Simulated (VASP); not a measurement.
A run of VASP 6.6.1 is set up as follows.

INCAR

```
SYSTEM = NbN
PREC     = Accurate       ! precision mode
ENCUT    = 600            ! plane-wave cutoff, eV
EDIFF    = 1E-6           ! SCF threshold, eV
ISMEAR   = 0              ! smearing method
SIGMA    = 0.05           ! smearing width, eV
LREAL    = .False.        ! projectors in reciprocal space
LASPH    = .True.         ! aspherical terms in the spheres
NELM     = 200            ! most SCF steps
ALGO     = Normal         ! electronic algorithm
ISIF     = 2              ! what is computed and relaxed
LWAVE    = .False.        ! write WAVECAR
LCHARG   = .False.        ! write CHGCAR
ISPIN    = 2              ! spin polarisation
MAGMOM   = -0.06 0.01     ! initial moments
LORBIT   = 11             ! projections on sites
LMAXMIX  = 4              ! l up to which the mixer works
LDAU     = .True.         ! DFT+U
LDAUTYPE = 2            
LDAUL    = 2 -1           ! shell
LDAUU    = 3 0            ! U, eV
LDAUJ    = 0 0          
LDAUPRINT= 1            
NBANDS   = 20             ! bands
GGA_COMPAT= .False.
```

KPOINTS

```
regular mesh
0
Gamma
  7 7 7
  0 0 0
```

File POSCAR:

```
NbN
1.0
    0.0000000000      2.1945007300      2.1945007300
    2.1945007300      0.0000000000      2.1945007300
    2.1945007300      2.1945007300      0.0000000000
Nb N
1 1
Direct
    0.5000000000      0.5000000000      0.5000000000
    0.0000000000      0.0000000000      0.0000000000
```

Potentials or basis: VASP PAW LDA potentials, release 64 (Nb_sv, N).

Run with:

```console
$ cat potpaw_LDA.64/Nb_sv/POTCAR potpaw_LDA.64/N/POTCAR > POTCAR
$ mpirun -np 1 vasp_std > vasp.out
```

Task: Estimate the pressure.

Result: -0.4 GPa.

Task: Estimate the band gap on the k mesh.

Result: Zero (filled and empty bands overlap).

Task: Estimate the net moment.

Result: 0.00 μB per cell.

Eigenvalues of the final occupation matrices:
```csv
site,spin,trace,eigenvalues
site 1 d,1,1.12,0.18 0.18 0.26 0.26 0.26
site 1 d,2,1.12,0.18 0.18 0.26 0.26 0.26
```

Run time: the LDA+U single point behind this (2 atoms in its input) needed 60 s of wall time on one MPI rank of Intel Xeon 8259CL. The host was shared with other jobs, which can slow a run.
